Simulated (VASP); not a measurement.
# MgGe2 (P-1) in VASP: a series of runs, part 2 of 2

VASP 6.6.1. The steps go on from the part before.

## 3. Single point, PBEsol

INCAR

```
PREC = Accurate
ENCUT = 520
EDIFF = 1E-6
ISMEAR = -1
SIGMA = 0.05
LREAL = False
LASPH = True
NELM = 100
ALGO = Normal
ISIF = 2
LWAVE = False
LCHARG = False
GGA = PS
NBANDS = 39
```

KPOINTS

```
Automatic mesh
0
Gamma
  7 7 4
```

POSCAR

```
MgGe2
1.0
    5.5122357700     -1.8222385750      0.0000000000
    5.5307342300      1.8774534250      0.0000000000
   -3.2176250000     -0.0160881250      6.0077740000
Ge Mg
4 2
Direct
    0.5292340000      0.5292340000      0.2936210000
    0.4707660000      0.4707660000      0.7063790000
    0.8803900000      0.8803900000      0.9854400000
    0.1196100000      0.1196100000      0.0145600000
    0.8152860000      0.8152860000      0.3492530000
    0.1847140000      0.1847140000      0.6507470000
```

Potentials or basis: VASP PAW PBE potentials, release 64 (Ge_d, Mg).

Run with:

```sh
$ cat potpaw_PBE.64/Ge_d/POTCAR potpaw_PBE.64/Mg/POTCAR > POTCAR
$ mpirun -np 1 vasp_std > vasp.out
```

OUTCAR:

```text
PREC = Accurate
   ENCUT = 520
   EDIFF = 1E-6
   ISMEAR = -1
   LREAL = False
   LASPH = True
   NELM = 100
   ISIF = 2
   GGA = PS

 ion  position               nearest neighbor table
   1  0.529  0.529  0.294-   3 2.69   3 2.70   6 2.89   6 2.89   5 3.00   5 3.15   5 3.18
   2  0.471  0.471  0.706-   4 2.69   4 2.70   5 2.89   5 2.89   6 3.00   6 3.15   6 3.18
   3  0.880  0.880  0.985-   4 2.55   1 2.69   1 2.70   5 2.89   6 2.93   6 2.95
   4  0.120  0.120  0.015-   3 2.55   2 2.69   2 2.70   6 2.89   5 2.93   5 2.95
   5  0.815  0.815  0.349-   2 2.89   3 2.89   2 2.89   4 2.93   4 2.95   1 3.00   1 3.15   1 3.18
                             6 3.53   6 3.55   6 3.60
   6  0.185  0.185  0.651-   1 2.89   4 2.89   1 2.89   3 2.93   3 2.95   2 3.00   2 3.15   2 3.18
                             5 3.53   5 3.55   5 3.60

  LATTYP: Found a triclinic cell.
 ALAT       =     5.8407065057
 B/A-ratio  =     1.1668422115
 C/A-ratio  =     0.6334401912
 COS(alpha) =     0.0047212009
 COS(beta)  =     0.3261734314
 COS(gamma) =     0.4478285918

  Lattice vectors:

 A1 = (   5.5307342300,   1.8774534250,   0.0000000000)
 A2 = (   3.2176250000,   0.0160881250,  -6.0077740000)
 A3 = (   0.0184984600,   3.6996920000,   0.0000000000)

Analysis of symmetry for initial positions (statically):
=====================================================================
 Subroutine PRICEL returns:
 Original cell was already a primitive cell.

 Routine SETGRP: Setting up the symmetry group for a
 triclinic supercell.

 Subroutine GETGRP returns: Found  2 space group operations
 (whereof  2 operations were pure point group operations)
 out of a pool of  2 trial point group operations.

The static configuration has the point symmetry S_2 .

Analysis of symmetry for dynamics (positions and initial velocities):
=====================================================================
 Subroutine PRICEL returns:
 Original cell was already a primitive cell.

 Routine SETGRP: Setting up the symmetry group for a
 triclinic supercell.

 Subroutine GETGRP returns: Found  2 space group operations
 (whereof  2 operations were pure point group operations)
 out of a pool of  2 trial point group operations.

The dynamic configuration has the point symmetry S_2 .

 Subroutine INISYM returns: Found  2 space group operations
 (whereof  2 operations are pure point group operations),
 and found     1 'primitive' translations

----------------------------------------------------------------------------------------

                                     Primitive cell

  volume of cell :     122.7225

  direct lattice vectors                    reciprocal lattice vectors
     5.512235770 -1.822238575  0.000000000     0.091909110 -0.270752316  0.048499353
     5.530734230  1.877453425  0.000000000     0.089206115  0.269846740  0.048499353
    -3.217625000 -0.016088125  6.007774000     0.000000000  0.000000000  0.166451002

  length of vectors
     5.805626289  5.840706506  6.815182896     0.290010842  0.288317848  0.166451002

  position of ions in fractional coordinates (direct lattice)
     0.529234000  0.529234000  0.293621000
     0.470766000  0.470766000  0.706379000
[... 39 lines left out ...]

 Following reciprocal coordinates:
            Coordinates               Weight
  0.000000  0.000000  0.000000      1.000000
  0.142857  0.000000  0.000000      2.000000
  0.285714  0.000000  0.000000      2.000000
  0.428571  0.000000  0.000000      2.000000
  0.000000  0.142857  0.000000      2.000000
  0.142857  0.142857  0.000000      2.000000
[... 16 lines left out ...]
 -0.428571  0.428571  0.000000      2.000000
 -0.285714  0.428571  0.000000      2.000000
 [... further k-points ...]
   k-points           NKPTS =     99   k-points in BZ     NKDIM =     99   number of bands    NBANDS=     39
   number of dos      NEDOS =    301   number of ions     NIONS =      6
   total plane-waves  NPLWV = 124416
   dimension x,y,z NGX =    48 NGY =   48 NGZ =   54
   dimension x,y,z NGXF=    96 NGYF=   96 NGZF=  108
   ions per type =               4   2
   NGX,Y,Z   is equivalent  to a cutoff of  13.74, 13.66, 13.17 a.u.
   NGXF,Y,Z  is equivalent  to a cutoff of  27.49, 27.32, 26.34 a.u.
 SYSTEM =  unknown system
   PREC   = accura    normal or accurate (medium, high low for compatibility)
   ISTART =      0    job   : 0-new  1-cont  2-samecut
   ICHARG =      2    charge: 1-file 2-atom 10-const
   ISPIN  =      1    spin polarized calculation?
   LNONCOLLINEAR =      F non collinear calculations
   LSORBIT =      F    spin-orbit coupling
   LASPH  =      T    aspherical Exc in radial PAW
   ENCUT  =  520.0 eV  38.22 Ry    6.18 a.u.  10.79 10.86 12.67*2*pi/ulx,y,z
   NELM   =    100;   NELMIN=  2; NELMDL= -5     # of ELM steps
   EDIFF  = 0.1E-05   stopping-criterion for ELM
   LREAL  =      F    real-space projection
   EDIFFG = 0.1E-04   stopping-criterion for IOM
   NSW    =      0    number of steps for IOM
   IBRION =     -1    ionic relax: 0-MD 1-quasi-New 2-CG
   NFREE  =      0    steps in history (QN), initial steepest desc. (CG)
   ISIF   =      2    stress and relaxation
   ISYM   =      2    0-nonsym 1-usesym 2-fastsym
   POTIM  = 0.5000    time-step for ionic-motion
   TEBEG  =    0.0;   TEEND  =   0.0 temperature during run
   PSTRESS=    0.0 pullay stress
   NELECT =      60.0000    total number of electrons
   NUPDOWN=      -1.0000    fix difference up-down
   EMIN   =  10.00;   EMAX   =-10.00  energy-range for DOS
   EFERMI =   0.00;   METHOD = LEGACY
   ISMEAR =    -1;   SIGMA  =   0.05  broadening in eV -4-tet -1-fermi 0-gaus
   EFERMI_NEDOS =   21; number of points for ismear=-14 and -15
   IALGO  =     38    algorithm
   IMIX   =      4    mixing-type and parameters
     AMIX     =   0.40;   BMIX     =  1.00
     AMIX_MAG =   1.60;   BMIX_MAG =  1.00
  volume/ion in A,a.u.               =      20.45       138.03
  Fermi-wavevector in a.u.,A,eV,Ry     =   1.289686  2.437152 22.630420  1.663289
  Thomas-Fermi vector in A             =   2.421563
   LORBIT       =      0    0 simple, 1 ext, 2 COOP (PROOUT), +10 PAW based schemes
   GGA     = PS    functional components
   LHFCALC =     F    Hartree Fock is set to
   AEXX    =    0.0000 exact exchange contribution
   IVDW    =     0    specifies the selected vdW correction
   LEPSILON=     F    determine dielectric tensor
   LRPA    =     F    only Hartree local field effects (RPA)
 non-spin polarized calculation
  energy-cutoff  :      520.00
  volume of cell :      122.72
 maximum number of plane-waves:      3327
 NGX is ok and might be reduce to    48

 number of electron      60.0000011 magnetization

 Free energy of the ion-electron system (eV)
  ---------------------------------------------------
  ext. energy  EPLUGINS =         0.00000000
  ---------------------------------------------------
  free energy    TOTEN  =       -23.09005864 eV

  energy without entropy =      -23.07295547  energy(sigma->0) =      -23.08150705

 E-fermi :   4.8122     XC(G=0): -10.2481

 val. band max:        4.8040633456   @ k =  -0.1429  -0.4286   0.2500
 cond. band min:       4.8309389536   @ k =   0.4286   0.2857   0.2500
 fundamental gap:      0.0268756080
 Fermi energy:         4.8121986092

 k-point     1 :       0.0000    0.0000    0.0000
  band No.  band energies     occupation
      1     -19.6094      2.00000
      2     -19.6086      2.00000
      3     -19.6063      2.00000
      4     -19.5799      2.00000
      5     -19.5735      2.00000
      6     -19.5687      2.00000
[... 997 lines left out ...]
     38       9.4605      0.00000
     39      10.7682      0.00000

 [... further k-points ...]

------------------------ aborting loop because EDIFF is reached ----------------------------------------

  FORCE on cell =-STRESS in cart. coord.  units (eV):
  Direction    XX          YY          ZZ          XY          YZ          ZX
  --------------------------------------------------------------------------------------
  -------------------------------------------------------------------------------------
  Total       -2.1382516     -2.2237661     -2.3031137     -0.1375502     -0.0765886     -0.2778119
  in kB      -27.9154860    -29.0319019    -30.0678079     -1.7957573     -0.9998863     -3.6269135
  external PRESSURE =     -29.0050653 kB  Pullay stress =       0.0000000 kB

 VOLUME and BASIS-vectors are now :
 -----------------------------------------------------------------------------
  energy-cutoff  :      520.00
  volume of cell :      122.72
      direct lattice vectors                 reciprocal lattice vectors
     5.512235770 -1.822238575  0.000000000     0.091909110 -0.270752316  0.048499353
     5.530734230  1.877453425  0.000000000     0.089206115  0.269846740  0.048499353
    -3.217625000 -0.016088125  6.007774000     0.000000000  0.000000000  0.166451002

 POSITION                                       TOTAL-FORCE (eV/Angst)
 -----------------------------------------------------------------------------------
      4.89955      0.02450      1.76401        -0.136391     -0.009310     -0.037572
      2.92579      0.01463      4.24377         0.136391      0.009310      0.037572
      6.55134      0.03276      5.92030         0.080442      0.011591      0.166366
      1.27400      0.00637      0.08747        -0.080442     -0.011591     -0.166366
      7.87941      0.03940      2.09823         0.007651      0.002335      0.002727
     -0.05407     -0.00027      3.90954        -0.007651     -0.002335     -0.002727
 -----------------------------------------------------------------------------------
    total drift:                               -0.000000     -0.000000      0.000000

  FREE ENERGIE OF THE ION-ELECTRON SYSTEM (eV)
  ---------------------------------------------------
  free  energy   TOTEN  =       -23.0900586438 eV

  energy  without entropy=      -23.0729554651  energy(sigma->0) =      -23.08150705
```

It took 13 min on 1 thread of Intel Xeon 6975P-C (Granite Rapids), shared host; peak memory 0.59 GiB.

Results:

```yaml
Free_energy: -23.0901 eV
Pressure: -2.9 GPa
Largest_force: 0.185 eV/Å
Band_gap_on_the_k_mesh: zero (bands 30 and 31 overlap by 1.98 eV)
```

Forces in eV/Å, atoms in the order of the input:
```
Ge  -0.136 -0.009 -0.038
Ge   0.136  0.009  0.038
Ge   0.080  0.012  0.166
Ge  -0.080 -0.012 -0.166
Mg   0.008  0.002  0.003
Mg  -0.008 -0.002 -0.003
```

Caveat: the PAW data sets were made with another functional, which shifts forces and pressure a little.

## 4. Single point, PBEsol

INCAR

```
PREC     = Accurate       # precision mode
ENCUT    = 600            # plane-wave cutoff, eV
EDIFF    = 1E-6           # SCF threshold, eV
ISMEAR   = -1             # smearing method
SIGMA    = 0.05           # smearing width, eV
LREAL    = F              # projectors in reciprocal space
LASPH    = T              # aspherical terms in the spheres
NELM     = 120            # most SCF steps
ALGO     = Normal         # electronic algorithm
ISIF     = 2              # what is computed and relaxed
LWAVE    = F              # write WAVECAR
LCHARG   = T              # write CHGCAR
GGA      = PS             # functional
LELF     = T              # ELF
LVHAR    = T            
NBANDS   = 39             # bands
GGA_COMPAT= F
```

KPOINTS

```
regular mesh
0
Gamma
  7 7 4
```

POSCAR: that of step 3 with these lines changed.

```diff
@@ -2,5 +2,5 @@
 1.0
-    5.5122357700     -1.8222385750      0.0000000000
-    5.5307342300      1.8774534250      0.0000000000
-   -3.2176250000     -0.0160881250      6.0077740000
+    5.5029865400     -1.7946311500      0.0000000000
+    5.5399834600      1.9050608500      0.0000000000
+   -3.2176250000     -0.0321762500      6.0077740000
 Ge Mg
```

Run with:

```sh
$ cat potpaw_PBE.64/Ge_d/POTCAR potpaw_PBE.64/Mg/POTCAR > POTCAR
$ mpirun -np 1 vasp_std > vasp.out
```

It took 15 min on 1 thread of Oxide Virtual Turin-like, shared host; peak memory 0.62 GiB.

The run converged. Its results:

```
Free energy            : -23.0886 eV
Pressure               : -2.9 GPa
Largest force          : 0.185 eV/Å
Band gap on the k mesh : zero (bands 30 and 31 overlap by 1.98 eV)
```

Forces on the atoms (eV/Å):
```
Ge  -0.135 -0.019 -0.039
Ge   0.135  0.019  0.039
Ge   0.081  0.023  0.165
Ge  -0.081 -0.023 -0.165
Mg   0.007  0.005  0.002
Mg  -0.007 -0.005 -0.002
```

Stress tensor (GPa, compression positive):
```
-2.76 -0.36 -0.37
-0.36 -2.87 -0.20
-0.37 -0.20 -2.97
```

Levels at points of the mesh, in eV from the Fermi level:
```csv
k point,band 27,band 28,band 29,band 30,band 31,band 32,band 33,band 34
"(0.00, 0.00, 0.00)",-3.01,-0.64,0.21,1.16,1.17,2.42,2.67,2.73
"(0.00, 0.00, 0.50)",-1.67,-1.20,-0.49,-0.27,0.32,0.54,2.48,2.75
```

Caveat: the PAW data sets were made with another functional, which shifts forces and pressure a little.

## 5. Overview

| cell | cutoff (eV) | gap on the mesh (eV) | pressure (GPa) | largest force (eV/Å) |
| --- | --- | --- | --- | --- |
| a = 5.858, b = 5.788, c = 6.815 Å, angles 116.6, 116.6, 37.0°, 6 atoms | 520 | none | -2.9 | 0.19 |
| a = 5.806, b = 5.841, c = 6.815 Å, angles 116.6, 116.6, 37.0°, 6 atoms | 520 | none | -2.9 | 0.19 |
| a = 5.788, b = 5.858, c = 6.815 Å, angles 116.6, 116.6, 37.0°, 6 atoms | 600 | none | -2.9 | 0.19 |

Alike in all rows: task single point; level PBEsol; potentials or basis VASP PAW PBE potentials, release 64 (Ge_d, Mg); no spin polarisation; k mesh 7 × 7 × 4; smearing fermi-dirac 0.05 eV.

Caveats: the PAW data sets were made with another functional, which shifts forces and pressure a little.

Total energies depend on the potentials used, so only differences within one code and one set of settings carry meaning.

The gap in the log of VASP goes by the Fermi energy; the results here count the filled bands.